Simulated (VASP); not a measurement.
# ZnCl3 (P6_3/m) in VASP: notebook

Runs on ZnCl3. Level: PBE. Tasks: single point.

Program: VASP 6.6.1. These are calculated values, not measurements. Logs are shortened: lines on timing, memory, paths and dates and some standing lists are left out, and cuts for length are marked.

**1. The cell of the first run**

Symmetry: P6_3/m, No. 176, hexagonal system. Conventional cell: a = 9.606 Å, b = 9.606 Å, c = 2.850 Å, α = 90.00°, β = 90.00°, γ = 120.00°. Zn (site symmetry -6) has 6 Cl at 2.41 Å and 2 Zn at 2.85 Å within 3.2 Å. Within 3.2 Å of Cl (site symmetry m) lie 2 Zn at 2.41 Å and 2 Cl at 2.85 Å.

**2. Single point, PBE**

INCAR

```
SYSTEM = ZnCl3
PREC = Accurate
ENCUT = 520
EDIFF = 1E-6
ISMEAR = -1
SIGMA = 0.05
LREAL = .False.
LASPH = .True.
NELM = 100
ALGO = Normal
ISIF = 2
LWAVE = .False.
LCHARG = .False.
GGA = PE
NBANDS = 43
```

KPOINTS

```
Automatic mesh
0
Gamma
  3 3 9
  0 0 0
```

POSCAR

```
ZnCl3
1.0
    9.6055335967      0.0000000000      0.0000000000
   -4.8027667984      8.3186361116      0.0000000000
    0.0000000000      0.0000000000      2.8501596605
Zn Cl
2 6
Direct
    0.6666666667      0.3333333333      0.7500000000
    0.3333333333      0.6666666667      0.2500000000
    0.1625209900      0.4434850000      0.7500000000
    0.8374790100      0.5565150000      0.2500000000
    0.4434850000      0.2809640100      0.2500000000
    0.2809640100      0.8374790100      0.7500000000
    0.5565150000      0.7190359900      0.7500000000
    0.7190359900      0.1625209900      0.2500000000
```

Potentials or basis: VASP PAW PBE potentials, release 64 (Zn, Cl).

Command:

```console
cat potpaw_PBE.64/Zn/POTCAR potpaw_PBE.64/Cl/POTCAR > POTCAR
mpirun -np 1 vasp_std > vasp.out
```

OUTCAR:

```text
SYSTEM = ZnCl3
   PREC = Accurate
   ENCUT = 520
   EDIFF = 1E-6
   ISMEAR = -1
   LREAL = .False.
   LASPH = .True.
   NELM = 100
   ISIF = 2
   GGA = PE

 ion  position               nearest neighbor table
   1  0.667  0.333  0.750-   8 2.41   8 2.41   4 2.41   4 2.41   5 2.41   5 2.41
   2  0.333  0.667  0.250-   6 2.41   6 2.41   3 2.41   3 2.41   7 2.41   7 2.41
   3  0.163  0.443  0.750-   2 2.41   2 2.41
   4  0.837  0.557  0.250-   1 2.41   1 2.41
   5  0.443  0.281  0.250-   1 2.41   1 2.41
   6  0.281  0.837  0.750-   2 2.41   2 2.41
   7  0.557  0.719  0.750-   2 2.41   2 2.41
   8  0.719  0.163  0.250-   1 2.41   1 2.41

  LATTYP: Found a hexagonal cell.
 ALAT       =     9.6055335967
 C/A-ratio  =     0.2967205967

  Lattice vectors:

 A1 = (   9.6055335967,   0.0000000000,   0.0000000000)
 A2 = (  -4.8027667984,   8.3186361116,   0.0000000000)
 A3 = (   0.0000000000,   0.0000000000,   2.8501596605)

Analysis of symmetry for initial positions (statically):
=====================================================================
 Subroutine PRICEL returns:
 Original cell was already a primitive cell.

 Routine SETGRP: Setting up the symmetry group for a
 hexagonal supercell.

 Subroutine GETGRP returns: Found 12 space group operations
 (whereof  6 operations were pure point group operations)
 out of a pool of 24 trial point group operations.

The static configuration has the point symmetry S_6 .
 The point group associated with its full space group is C_6h.

Analysis of symmetry for dynamics (positions and initial velocities):
=====================================================================
 Subroutine PRICEL returns:
 Original cell was already a primitive cell.

 Routine SETGRP: Setting up the symmetry group for a
 hexagonal supercell.

 Subroutine GETGRP returns: Found 12 space group operations
 (whereof  6 operations were pure point group operations)
 out of a pool of 24 trial point group operations.

The dynamic configuration has the point symmetry S_6 .
 The point group associated with its full space group is C_6h.

 Subroutine INISYM returns: Found 12 space group operations
 (whereof  6 operations are pure point group operations),
 and found     1 'primitive' translations

----------------------------------------------------------------------------------------

                                     Primitive cell

  volume of cell :     227.7418

  direct lattice vectors                    reciprocal lattice vectors
     9.605533597  0.000000000  0.000000000     0.104106658  0.060106007  0.000000000
    -4.802766798  8.318636112  0.000000000     0.000000000  0.120212014  0.000000000
     0.000000000  0.000000000  2.850159661     0.000000000  0.000000000  0.350857538

  length of vectors
     9.605533597  9.605533597  2.850159661     0.120212014  0.120212014  0.350857538

  position of ions in fractional coordinates (direct lattice)
     0.666666667  0.333333333  0.750000000
     0.333333333  0.666666667  0.250000000
     0.162520990  0.443485000  0.750000000
     0.837479010  0.556515000  0.250000000
     0.443485000  0.280964010  0.250000000
     0.280964010  0.837479010  0.750000000
     0.556515000  0.719035990  0.750000000
     0.719035990  0.162520990  0.250000000

  ion indices of the primitive-cell ions
   primitive index   ion index
                 1           1
                 2           2
                 3           3
                 4           4
                 5           5
                 6           6
                 7           7
                 8           8

----------------------------------------------------------------------------------------

 KPOINTS: Automatic mesh

Automatic generation of k-mesh.
 Grid dimensions read from file:
 generate k-points for:    3    3    9

 Generating k-lattice:

  Cartesian coordinates                     Fractional coordinates (reciprocal lattice)
     0.034702219  0.020035336  0.000000000     0.333333333  0.000000000  0.000000000
     0.000000000  0.040070671  0.000000000     0.000000000  0.333333333  0.000000000
     0.000000000  0.000000000  0.038984171     0.000000000  0.000000000  0.111111111

  Length of vectors
     0.040070671  0.040070671  0.038984171

  Shift w.r.t. Gamma in fractional coordinates (k-lattice)
     0.000000000  0.000000000  0.000000000

 Subroutine IBZKPT returns following result:
 ===========================================

 Found     15 irreducible k-points:

 Following reciprocal coordinates:
            Coordinates               Weight
  0.000000  0.000000  0.000000      1.000000
  0.333333 -0.000000  0.000000      6.000000
  0.333333  0.333333  0.000000      2.000000
  0.000000  0.000000  0.111111      2.000000
  0.333333 -0.000000  0.111111     12.000000
  0.333333  0.333333  0.111111      4.000000
  0.000000  0.000000  0.222222      2.000000
  0.333333 -0.000000  0.222222     12.000000
  0.333333  0.333333  0.222222      4.000000
  0.000000  0.000000  0.333333      2.000000
  0.333333 -0.000000  0.333333     12.000000
  0.333333  0.333333  0.333333      4.000000
  0.000000  0.000000  0.444444      2.000000
  0.333333 -0.000000  0.444444     12.000000
  0.333333  0.333333  0.444444      4.000000
   k-points           NKPTS =     15   k-points in BZ     NKDIM =     15   number of bands    NBANDS=     43
   number of dos      NEDOS =    301   number of ions     NIONS =      8
   total plane-waves  NPLWV = 124416
   dimension x,y,z NGX =    72 NGY =   72 NGZ =   24
   dimension x,y,z NGXF=   144 NGYF=  144 NGZF=   48
   ions per type =               2   6
   NGX,Y,Z   is equivalent  to a cutoff of  12.46, 12.46, 14.00 a.u.
   NGXF,Y,Z  is equivalent  to a cutoff of  24.92, 24.92, 28.00 a.u.
 SYSTEM =  ZnCl3
   PREC   = accura    normal or accurate (medium, high low for compatibility)
   ISTART =      0    job   : 0-new  1-cont  2-samecut
   ICHARG =      2    charge: 1-file 2-atom 10-const
   ISPIN  =      1    spin polarized calculation?
   LNONCOLLINEAR =      F non collinear calculations
   LSORBIT =      F    spin-orbit coupling
   LASPH  =      T    aspherical Exc in radial PAW
   ENCUT  =  520.0 eV  38.22 Ry    6.18 a.u.  17.86 17.86  5.30*2*pi/ulx,y,z
   NELM   =    100;   NELMIN=  2; NELMDL= -5     # of ELM steps
   EDIFF  = 0.1E-05   stopping-criterion for ELM
   LREAL  =      F    real-space projection
   EDIFFG = 0.1E-04   stopping-criterion for IOM
   NSW    =      0    number of steps for IOM
   IBRION =     -1    ionic relax: 0-MD 1-quasi-New 2-CG
   NFREE  =      0    steps in history (QN), initial steepest desc. (CG)
   ISIF   =      2    stress and relaxation
   ISYM   =      2    0-nonsym 1-usesym 2-fastsym
   POTIM  = 0.5000    time-step for ionic-motion
   TEBEG  =    0.0;   TEEND  =   0.0 temperature during run
   PSTRESS=    0.0 pullay stress
   NELECT =      66.0000    total number of electrons
   NUPDOWN=      -1.0000    fix difference up-down
   EMIN   =  10.00;   EMAX   =-10.00  energy-range for DOS
   EFERMI =   0.00;   METHOD = LEGACY
   ISMEAR =    -1;   SIGMA  =   0.05  broadening in eV -4-tet -1-fermi 0-gaus
   EFERMI_NEDOS =   21; number of points for ismear=-14 and -15
   IALGO  =     38    algorithm
   IMIX   =      4    mixing-type and parameters
     AMIX     =   0.40;   BMIX     =  1.00
     AMIX_MAG =   1.60;   BMIX_MAG =  1.00
  volume/ion in A,a.u.               =      28.47       192.11
  Fermi-wavevector in a.u.,A,eV,Ry     =   1.083366  2.047265 15.968912  1.173682
  Thomas-Fermi vector in A             =   2.219430
   LORBIT       =      0    0 simple, 1 ext, 2 COOP (PROOUT), +10 PAW based schemes
   GGA     = PE    functional components
[... 5 lines left out ...]
 non-spin polarized calculation
  energy-cutoff  :      520.00
  volume of cell :      227.74
 maximum number of plane-waves:      6174
 NGX is ok and might be reduce to    72

 number of electron      66.0000010 magnetization

 Free energy of the ion-electron system (eV)
  ---------------------------------------------------
  ext. energy  EPLUGINS =         0.00000000
  ---------------------------------------------------
  free energy    TOTEN  =       -17.25040808 eV

  energy without entropy =      -17.19034871  energy(sigma->0) =      -17.22037840

 E-fermi :  -0.9867     XC(G=0):  -7.5130

 val. band max:       -0.9939532784   @ k =   0.3333  -0.0000   0.1111
 cond. band min:      -0.9847882803   @ k =   0.3333   0.3333   0.1111
 fundamental gap:      0.0091649981
 Fermi energy:        -0.9867119978

 k-point     1 :       0.0000    0.0000    0.0000
  band No.  band energies     occupation
      1     -16.1293      2.00000
      2     -15.9800      2.00000
      3     -15.4985      2.00000
      4     -15.4985      2.00000
      5     -15.4973      2.00000
      6     -15.4973      2.00000
[... 35 lines left out ...]
     42       7.6015      0.00000
     43       8.6691      0.00000

 k-point     2 :       0.3333   -0.0000    0.0000
  band No.  band energies     occupation
      1     -16.1007      2.00000
      2     -16.0151      2.00000
      3     -15.5272      2.00000
      4     -15.5242      2.00000
      5     -15.4677      2.00000
      6     -15.4658      2.00000
[... 35 lines left out ...]
     42       7.5748      0.00000
     43       8.3530      0.00000

 k-point     3 :       0.3333    0.3333    0.0000
  band No.  band energies     occupation
      1     -16.0594      2.00000
      2     -16.0594      2.00000
      3     -15.5488      2.00000
      4     -15.4933      2.00000
      5     -15.4933      2.00000
      6     -15.4463      2.00000
[... 505 lines left out ...]
      6     -14.3917      2.00000
[... 35 lines left out ...]
     42       6.8161      0.00000
     43       8.3722      0.00000

 k-point    15 :       0.3333    0.3333    0.4444
  band No.  band energies     occupation
      1     -14.7362      2.00000
      2     -14.7362      2.00000
      3     -14.4108      2.00000
      4     -14.3984      2.00000
      5     -14.3984      2.00000
      6     -14.3869      2.00000
[... 35 lines left out ...]
     42       6.7979      0.00000
     43       8.3499      0.00000

------------------------ aborting loop because EDIFF is reached ----------------------------------------

  FORCE on cell =-STRESS in cart. coord.  units (eV):
  Direction    XX          YY          ZZ          XY          YZ          ZX
  --------------------------------------------------------------------------------------
  -------------------------------------------------------------------------------------
  Total        3.0676519      3.0676519      7.1008972      0.0000001     -0.0000000      0.0000000
  in kB       21.5811133     21.5811133     49.9552339      0.0000005     -0.0000000      0.0000000
  external PRESSURE =      31.0391535 kB  Pullay stress =       0.0000000 kB

 VOLUME and BASIS-vectors are now :
 -----------------------------------------------------------------------------
  energy-cutoff  :      520.00
  volume of cell :      227.74
      direct lattice vectors                 reciprocal lattice vectors
     9.605533597  0.000000000  0.000000000     0.104106658  0.060106007  0.000000000
    -4.802766798  8.318636112  0.000000000     0.000000000  0.120212014  0.000000000
     0.000000000  0.000000000  2.850159661     0.000000000  0.000000000  0.350857538

 POSITION                                       TOTAL-FORCE (eV/Angst)
 -----------------------------------------------------------------------------------
      4.80277      2.77288      2.13762         0.000000      0.000000      0.000000
     -0.00000      5.54576      0.71254         0.000000      0.000000      0.000000
     -0.56885      3.68919      2.13762        -0.108709     -0.413573     -0.000000
      5.37162      4.62945      0.71254         0.108709      0.413573      0.000000
      2.91051      2.33724      0.71254        -0.412520     -0.112641      0.000000
     -1.32341      6.96668      2.13762        -0.303810      0.300932     -0.000000
      1.89226      5.98140      2.13762         0.412520      0.112641     -0.000000
      6.12617      1.35195      0.71254         0.303810     -0.300932      0.000000
 -----------------------------------------------------------------------------------
    total drift:                                0.000001     -0.000000      0.000000

  FREE ENERGIE OF THE ION-ELECTRON SYSTEM (eV)
  ---------------------------------------------------
  free  energy   TOTEN  =       -17.2504080821 eV

  energy  without entropy=      -17.1903487101  energy(sigma->0) =      -17.22037840
```

Run time: 1.7 min. Hardware: 1 thread of AMD EPYC 9R45 (Zen 5), shared host; peak memory 0.37 GiB.

What came out:

```yaml
Free_energy: -17.2504 eV
Pressure: 3.1 GPa
Largest_force: 0.428 eV/Å
Band_gap_on_the_k_mesh: zero (bands 33 and 34 overlap by 1.76 eV)
```

Forces in eV/Å, atoms in the order of the input:
```
Zn   0.000  0.000  0.000
Zn   0.000  0.000  0.000
Cl  -0.109 -0.414  0.000
Cl   0.109  0.414  0.000
Cl  -0.413 -0.113  0.000
Cl  -0.304  0.301  0.000
Cl   0.413  0.113  0.000
Cl   0.304 -0.301  0.000
```

Levels at points of the mesh, in eV from the Fermi level:
```
           k point  band 31  band 32  band 33  band 34  band 35  band 36  band 37  band 38
(0.00, 0.00, 0.00)     0.71     0.71     0.71     0.71     4.34     5.20     7.32     7.32
```

Caveat: the cell stands under pressure.

**3. Single point, PBE**

This run uses another cell than the first one, of 29.07 Å³/atom.

INCAR

```
PREC = Accurate ; ENCUT = 520
EDIFF = 1E-7 ; ISMEAR = -1
SIGMA = 0.05 ; LREAL = False
LASPH = True ; NELM = 100
ALGO = Normal ; ISIF = 2
LWAVE = False ; LCHARG = False
GGA = PE ; NBANDS = 43
```

KPOINTS

```
Automatic mesh
0
Gamma
  3 3 9
```

POSCAR, as its differences from that of step 2:

```diff
@@ -2,5 +2,5 @@
 1.0
-    9.6055335967      0.0000000000      0.0000000000
-   -4.8027667984      8.3186361116      0.0000000000
-    0.0000000000      0.0000000000      2.8501596605
+    9.6731804283      0.0000000000      0.0000000000
+   -4.8365902141      8.3772199863      0.0000000000
+    0.0000000000      0.0000000000      2.8702318688
 Zn Cl
```

Potentials or basis: VASP PAW PBE potentials, release 64 (Zn, Cl).

Command:

```console
cat potpaw_PBE.64/Zn/POTCAR potpaw_PBE.64/Cl/POTCAR > POTCAR
mpirun -np 1 vasp_std > vasp.out
```

Wall time 2.1 min (1 thread of AMD EPYC 9R45 (Zen 5), shared host); peak memory 0.37 GiB.

Results (log left out):

```
Free energy            : -17.3315 eV
Pressure               : 2.2 GPa
Largest force          : 0.265 eV/Å
Band gap on the k mesh : zero (bands 33 and 34 overlap by 1.69 eV)
```

Forces on the atoms (eV/Å):
```
Zn   0.000  0.000  0.000
Zn   0.000  0.000  0.000
Cl  -0.063 -0.257  0.000
Cl   0.063  0.257  0.000
Cl  -0.254 -0.074  0.000
Cl  -0.192  0.183  0.000
Cl   0.254  0.074  0.000
Cl   0.192 -0.183  0.000
```

Stress tensor (GPa, compression positive):
```
1.43 0.00 0.00
0.00 1.43 0.00
0.00 0.00 3.70
```

Levels at points of the mesh, in eV from the Fermi level:
| k point | band 31 | band 32 | band 33 | band 34 | band 35 | band 36 | band 37 | band 38 |
| --- | --- | --- | --- | --- | --- | --- | --- | --- |
| (0.00, 0.00, 0.00) | 0.69 | 0.69 | 0.69 | 0.69 | 4.28 | 5.08 | 7.32 | 7.32 |

**4. Single point, PBE**

This run uses another cell than the first one, of 29.68 Å³/atom.

INCAR

```
ALGO = Normal
EDIFF = 1E-7
ENCUT = 520
GGA = PE
ISIF = 2
ISMEAR = -1
LASPH = True
LCHARG = False
LREAL = False
LWAVE = False
NBANDS = 43
NELM = 100
PREC = Accurate
SIGMA = 0.05
```

KPOINTS

```
k-points
0
Gamma
  3 3 9
```

POSCAR, as its differences from that of step 3:

```diff
@@ -2,5 +2,5 @@
 1.0
-    9.6731804283      0.0000000000      0.0000000000
-   -4.8365902141      8.3772199863      0.0000000000
-    0.0000000000      0.0000000000      2.8702318688
+    9.7398941256      0.0000000000      0.0000000000
+   -4.8699470628      8.4349957429      0.0000000000
+    0.0000000000      0.0000000000      2.8900271969
 Zn Cl
```

Command:

```console
cat potpaw_PBE.64/Zn/POTCAR potpaw_PBE.64/Cl/POTCAR > POTCAR
mpirun -np 1 vasp_std > vasp.out
```

Run time: 2 min. Hardware: 1 thread of AMD EPYC 9R45 (Zen 5), shared host; peak memory 0.37 GiB.

Results (log left out):

| Quantity | Value |
| --- | --- |
| Free energy | -17.3862 eV |
| Pressure | 1.4 GPa |
| Largest force | 0.116 eV/Å |
| Band gap on the k mesh | zero (bands 33 and 34 overlap by 1.63 eV) |

Forces on the atoms (eV/Å):
```
Zn   0.000  0.000  0.000
Zn   0.000  0.000  0.000
Cl  -0.020 -0.114  0.000
Cl   0.020  0.114  0.000
Cl  -0.109 -0.040  0.000
Cl  -0.089  0.075  0.000
Cl   0.109  0.040  0.000
Cl   0.089 -0.075  0.000
```

Stress tensor (GPa, compression positive):
```
0.77 0.00 0.00
0.00 0.77 0.00
0.00 0.00 2.54
```

Levels at points of the mesh, in eV from the Fermi level:
```csv
k point,band 32,band 33,band 34,band 35,band 36,band 37
"(0.00, 0.00, 0.00)",0.66,0.67,0.67,4.22,4.97,7.32
```

**5. Single point, PBE**

This run uses another cell than the first one, of 30.28 Å³/atom.

INCAR

```
PREC = Accurate
ENCUT = 520
EDIFF = 1E-7
ISMEAR = -1
SIGMA = 0.05
LREAL = F
LASPH = T
NELM = 60
ALGO = Normal
ISIF = 2
LWAVE = F
LCHARG = F
GGA = PE
NBANDS = 43
```

KPOINTS

```
Automatic mesh
0
Gamma
  3 3 9
```

POSCAR, as its differences from that of step 4:

```diff
@@ -2,5 +2,5 @@
 1.0
-    9.7398941256      0.0000000000      0.0000000000
-   -4.8699470628      8.4349957429      0.0000000000
-    0.0000000000      0.0000000000      2.8900271969
+    9.8057062174      0.0000000000      0.0000000000
+   -4.9028531087      8.4919906863      0.0000000000
+    0.0000000000      0.0000000000      2.9095550000
 Zn Cl
```

Command:

```console
cat potpaw_PBE.64/Zn/POTCAR potpaw_PBE.64/Cl/POTCAR > POTCAR
mpirun -np 1 vasp_std > vasp.out
```

It took 2.3 min on 1 thread of AMD EPYC 9R45 (Zen 5), shared host; peak memory 0.39 GiB.

The run converged. Its results:

| Quantity | Value |
| --- | --- |
| Free energy | -17.4172 eV |
| Pressure | 0.6 GPa |
| Largest force | 0.026 eV/Å |
| Band gap on the k mesh | zero (bands 33 and 34 overlap by 1.57 eV) |

Forces on the atoms (eV/Å):
```
Zn   0.000  0.000  0.000
Zn   0.000  0.000  0.000
Cl   0.019  0.018  0.000
Cl  -0.019 -0.018  0.000
Cl   0.025 -0.007  0.000
Cl   0.006 -0.025  0.000
Cl  -0.025  0.007  0.000
Cl  -0.006  0.025  0.000
```

Stress tensor (GPa, compression positive):
```
0.18 0.00 0.00
0.00 0.18 0.00
0.00 0.00 1.50
```

Levels at points of the mesh, in eV from the Fermi level:
```csv
k point,band 31,band 32,band 33,band 34,band 35,band 36,band 37,band 38
"(0.00, 0.00, 0.00)",0.64,0.64,0.64,0.64,4.16,4.86,7.32,7.32
```

**6. The runs side by side**

```tsv
cell	gap on the mesh (eV)	pressure (GPa)	largest force (eV/Å)
a = 9.606, b = 9.606, c = 2.850 Å, angles 90.0, 90.0, 120.0°, 8 atoms	none	3.1	0.43
a = 9.673, b = 9.673, c = 2.870 Å, angles 90.0, 90.0, 120.0°, 8 atoms	none	2.2	0.26
a = 9.740, b = 9.740, c = 2.890 Å, angles 90.0, 90.0, 120.0°, 8 atoms	none	1.4	0.12
a = 9.806, b = 9.806, c = 2.910 Å, angles 90.0, 90.0, 120.0°, 8 atoms	none	0.6	0.03
```

Alike in all rows: task single point; level PBE; potentials or basis VASP PAW PBE potentials, release 64 (Zn, Cl); no spin polarisation; k mesh 3 × 3 × 9; cutoff (eV) 520; smearing fermi-dirac 0.05 eV.

Caveats: the cell stands under pressure (at least some runs).

Total energies depend on the potentials used, so only differences within one code and one set of settings carry meaning.

The gap in the log of VASP goes by the Fermi energy; the results here count the filled bands.